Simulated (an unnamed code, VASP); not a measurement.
# BeS: VASP beside the unnamed code

```
CELL_PARAMETERS angstrom
0.00000 2.42500 2.42500
2.42500 0.00000 2.42500
2.42500 2.42500 0.00000
ATOMIC_POSITIONS crystal
Be 0.99794 0.00206 0.00206
S 0.25000 0.25000 0.25000
```

Alike in both runs: task single point; functional PBE; k mesh 8 × 8 × 8; no spin polarisation.

```csv
,VASP,unnamed code
version,VASP 6.6.1,unnamed code
potentials or method,"VASP PAW PBE potentials, release 64 (Be, S)","plane waves, PAW"
plane-wave cutoff (eV),520,420
occupations,"gaussian, width 0.01 eV",fixed
valence electrons in the cell,8,8
```

|  | VASP | unnamed code | unnamed code less VASP |
| --- | --- | --- | --- |
| gap on the k mesh at the Fermi level (eV) | 3.08 | 3.08 | -0.001 |
